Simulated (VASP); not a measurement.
A run of VASP 6.6.1:

The input INCAR:

```
  PREC = Accurate
  ENCUT = 520
  EDIFF = 1E-7
  ISMEAR = 0
  SIGMA = 0.1
  LREAL = F
  LASPH = T
  NELM = 60
  ALGO = Fast
  ISIF = 2
  LWAVE = F
  LCHARG = F
  GGA = PE
  NBANDS = 11
```

The input KPOINTS:

```
Automatic mesh
0
Gamma
  18 18 14
```

Contents of POSCAR:

```
Ba
1.0
    4.2695337252      0.0000000000      0.0000000000
   -2.1347668626      3.6975246684      0.0000000000
    0.0000000000      0.0000000000      3.9461143897
Ba
1
Direct
    0.0000000000      0.0000000000      0.5000000000
```

Potentials or basis: VASP PAW PBE potentials, release 64 (Ba_sv).

Launch:

```bash
$ cat potpaw_PBE.64/Ba_sv/POTCAR > POTCAR
$ mpirun -np 1 vasp_std > vasp.out
```

Hardware: 1 thread of Oxide Virtual Turin-like Processor, with other jobs on the host.

Question: Estimate the wall time of this run.

Answer: Run time: 3.5 min on 1 thread of Oxide Virtual Turin-like Processor (shared host), peak memory 0.29 GiB. Counts: scf iterations 13, k points 296.
